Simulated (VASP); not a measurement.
# GaFe (P-6m2) in VASP: single point with LDA

Aim: the single point of GaFe with LDA.

All numbers are computed with VASP 6.6.1; they aren't measurements. Logs are shortened: lines on timing, memory, paths and dates and some standing lists are left out, and cuts for length are marked.

### Step 1. The cell of the first run

Symmetry: P-6m2, No. 187, hexagonal system. Conventional cell: a = 2.748 Å, b = 2.748 Å, c = 4.031 Å, α = 90.00°, β = 90.00°, γ = 120.00°. Ga (site symmetry -6m2) has 6 Fe at 2.56 Å and 6 Ga at 2.75 Å within 3.4 Å. Within 3.4 Å of Fe (site symmetry -6m2) lie 6 Ga at 2.56 Å and 6 Fe at 2.75 Å.

### Step 2. Single point, LDA, collinear spin, ferromagnetic start

Input file INCAR:

```
  ALGO = Normal
  EDIFF = 1E-6
  ENCUT = 520
  GGA = CA
  ISIF = 2
  ISMEAR = -1
  ISPIN = 2
  LASPH = T
  LCHARG = F
  LMAXMIX = 4
  LORBIT = 11
  LREAL = F
  LWAVE = F
  MAGMOM = 0 2
  NBANDS = 22
  NELM = 150
  PREC = Accurate
  SIGMA = 0.1
```

Input file KPOINTS:

```
k-points
0
Gamma
  13 13 8
```

Input file POSCAR:

```
GaFe
1.0
    2.7481305258      0.0000000000      0.0000000000
   -1.3740652629      2.3799508482      0.0000000000
    0.0000000000      0.0000000000      4.0307820000
Ga Fe
1 1
Direct
    0.0000000000      0.0000000000      0.5000000000
    0.6666666667      0.3333333333      0.0000000000
```

Potentials or basis: VASP PAW LDA potentials, release 64 (Ga_d, Fe).

On the command line:

```bash
> cat potpaw_LDA.64/Ga_d/POTCAR potpaw_LDA.64/Fe/POTCAR > POTCAR
> mpirun -np 1 vasp_std > vasp.out
```

OUTCAR:

```text
EDIFF = 1E-6
   ENCUT = 520
   GGA = CA
   ISIF = 2
   ISMEAR = -1
   ISPIN = 2
   LASPH = T
   LORBIT = 11
   LREAL = F
   NELM = 150
   PREC = Accurate

 ion  position               nearest neighbor table
   1  0.000  0.000  0.500-   2 2.56   2 2.56   2 2.56   2 2.56   2 2.56   2 2.56
   2  0.667  0.333  0.000-   1 2.56   1 2.56   1 2.56   1 2.56   1 2.56   1 2.56

  LATTYP: Found a hexagonal cell.
 ALAT       =     2.7481305258
 C/A-ratio  =     1.4667360091

  Lattice vectors:

 A1 = (   2.7481305258,   0.0000000000,   0.0000000000)
 A2 = (  -1.3740652629,   2.3799508482,   0.0000000000)
 A3 = (   0.0000000000,   0.0000000000,   4.0307820000)

Analysis of symmetry for initial positions (statically):
=====================================================================
 Subroutine PRICEL returns:
 Original cell was already a primitive cell.

 Routine SETGRP: Setting up the symmetry group for a
 hexagonal supercell.

 Subroutine GETGRP returns: Found 12 space group operations
 (whereof 12 operations were pure point group operations)
 out of a pool of 24 trial point group operations.

The static configuration has the point symmetry D_3h.

Analysis of symmetry for dynamics (positions and initial velocities):
=====================================================================
 Subroutine PRICEL returns:
 Original cell was already a primitive cell.

 Routine SETGRP: Setting up the symmetry group for a
 hexagonal supercell.

 Subroutine GETGRP returns: Found 12 space group operations
 (whereof 12 operations were pure point group operations)
 out of a pool of 24 trial point group operations.

The dynamic configuration has the point symmetry D_3h.

Analysis of structural, dynamic, and magnetic symmetry:
=====================================================================
 Subroutine PRICEL returns:
 Original cell was already a primitive cell.

 Routine SETGRP: Setting up the symmetry group for a
 hexagonal supercell.

 Subroutine GETGRP returns: Found 12 space group operations
 (whereof 12 operations were pure point group operations)
 out of a pool of 24 trial point group operations.

The overall configuration has the point symmetry D_3h.

 Subroutine INISYM returns: Found 12 space group operations
 (whereof 12 operations are pure point group operations),
 and found     1 'primitive' translations

----------------------------------------------------------------------------------------

                                     Primitive cell
[... 112 lines left out ...]
  volume/ion in A,a.u.               =      13.18        88.95
  Fermi-wavevector in a.u.,A,eV,Ry     =   1.517573  2.867798 31.334613  2.303029
  Thomas-Fermi vector in A             =   2.626811
   LORBIT       =     11    0 simple, 1 ext, 2 COOP (PROOUT), +10 PAW based schemes
   GGA     = CA    functional components
   LHFCALC =     F    Hartree Fock is set to
   AEXX    =    0.0000 exact exchange contribution
   IVDW    =     0    specifies the selected vdW correction
   LEPSILON=     F    determine dielectric tensor
   LRPA    =     F    only Hartree local field effects (RPA)
 spin polarized calculation
  energy-cutoff  :      520.00
  volume of cell :       26.36
 maximum number of plane-waves:       726
   NGX = 11   NGY = 11   NGZ = 15

 number of electron      21.0000026 magnetization       1.8264756

 Free energy of the ion-electron system (eV)
  ---------------------------------------------------
  ext. energy  EPLUGINS =         0.00000000
  ---------------------------------------------------
  free energy    TOTEN  =       -12.98424049 eV

  energy without entropy =      -12.91998840  energy(sigma->0) =      -12.95211445

 E-fermi :   6.6059     XC(G=0): -12.9400

 val. band max:        6.5905448808   @ k =   0.3846  -0.0000   0.2500
 cond. band min:       6.6105736985   @ k =   0.1538   0.0769   0.1250
 fundamental gap:      0.0200288177
 Fermi energy:         6.6058811020

 spin component 1

 k-point     1 :       0.0000    0.0000    0.0000
  band No.  band energies     occupation
      1      -8.3978      1.00000
      2      -8.3522      1.00000
      3      -8.3522      1.00000
      4      -8.0628      1.00000
      5      -8.0628      1.00000
      6      -4.8585      1.00000
[... 589 lines left out ...]
     21      28.2794      0.00000
     22      29.2317      0.00000

 [... further k-points ...]

 spin component 2

 k-point     1 :       0.0000    0.0000    0.0000
  band No.  band energies     occupation
      1      -8.4186      1.00000
      2      -8.3649      1.00000
      3      -8.3649      1.00000
      4      -8.0750      1.00000
      5      -8.0750      1.00000
      6      -4.8197      1.00000
[... 589 lines left out ...]
     21      28.5074      0.00000
     22      29.4271      0.00000

 [... further k-points ...]

------------------------ aborting loop because EDIFF is reached ----------------------------------------

  FORCE on cell =-STRESS in cart. coord.  units (eV):
  Direction    XX          YY          ZZ          XY          YZ          ZX
  --------------------------------------------------------------------------------------
  -------------------------------------------------------------------------------------
  Total       -1.8907920     -1.8907920     -2.6974800      0.0000000      0.0000000     -0.0000000
  in kB     -114.9104931   -114.9104931   -163.9359321      0.0000000      0.0000000     -0.0000000
  external PRESSURE =    -131.2523061 kB  Pullay stress =       0.0000000 kB

 VOLUME and BASIS-vectors are now :
 -----------------------------------------------------------------------------
  energy-cutoff  :      520.00
  volume of cell :       26.36
      direct lattice vectors                 reciprocal lattice vectors
     2.748130526  0.000000000  0.000000000     0.363883735  0.210088372  0.000000000
    -1.374065263  2.379950848  0.000000000     0.000000000  0.420176745  0.000000000
     0.000000000  0.000000000  4.030782000     0.000000000  0.000000000  0.248090817

 POSITION                                       TOTAL-FORCE (eV/Angst)
 -----------------------------------------------------------------------------------
      0.00000      0.00000      2.01539        -0.000000     -0.000000      0.000000
      1.37407      0.79332      0.00000         0.000000      0.000000      0.000000
 -----------------------------------------------------------------------------------
    total drift:                               -0.000000      0.000000      0.000000

  FREE ENERGIE OF THE ION-ELECTRON SYSTEM (eV)
  ---------------------------------------------------
  free  energy   TOTEN  =       -12.9842404890 eV

  energy  without entropy=      -12.9199884038  energy(sigma->0) =      -12.95211445

 total charge

# of ion       s       p       d       tot
------------------------------------------
    1        0.923   0.841  10.017  11.782
    2        0.390   0.444   6.301   7.135
--------------------------------------------------
tot          1.313   1.285  16.319  18.917

 magnetization (x)

# of ion       s       p       d       tot
------------------------------------------
    1       -0.017  -0.052   0.000  -0.069
    2       -0.001  -0.011   1.916   1.904
--------------------------------------------------
tot         -0.019  -0.063   1.916   1.835
```

stdout:

```text
POSCAR found type information on POSCAR GaFe
 POSCAR found :  2 types and       2 ions
 scaLAPACK will be used
 LDA part: xc-table for (Slater(with rela. corr.)+CA(PZ))
 , standard interpolation
 POSCAR, INCAR and KPOINTS ok, starting setup
 FFT: planning ... GRIDC
 FFT: planning ... GRID_SOFT
 FFT: planning ... GRID
 WAVECAR not read
 entering main loop
```

It took 95 s on 1 thread of Intel Xeon 8481C, shared host; peak memory 0.2 GiB.

Results:

```yaml
Free_energy: -12.9842 eV
Pressure: -13.1 GPa
Net_moment: 1.83 μB per cell
Site_moments: Ga -0.07; Fe +1.90 μB
Valence_electrons_inside_the_program's_atomic_spheres: Ga 11.78; Fe 7.13
```

Levels at points of the mesh, in eV from the Fermi level:
Spin up:
```
           k point  band 8  band 9  band 10  band 11  band 12  band 13  band 14  band 15
(0.00, 0.00, 0.00)   -2.05   -1.84    -1.84    -1.16    -1.16     3.02    13.70    13.70
(0.00, 0.00, 0.50)   -2.43   -1.79    -1.79    -1.21    -1.21    11.49    12.58    14.09
```
Spin down:
| k point | band 6 | band 7 | band 8 | band 9 | band 10 | band 11 | band 12 | band 13 | band 14 | band 15 |
| --- | --- | --- | --- | --- | --- | --- | --- | --- | --- | --- |
| (0.00, 0.00, 0.00) | -11.43 | -2.64 | -1.97 | -0.20 | -0.20 | 0.64 | 0.64 | 3.85 | 13.77 | 13.77 |
| (0.00, 0.00, 0.50) | -10.18 | -6.77 | -1.14 | -0.14 | -0.14 | 0.57 | 0.57 | 11.64 | 12.99 | 14.07 |

Caveat: the cell stands under tension.
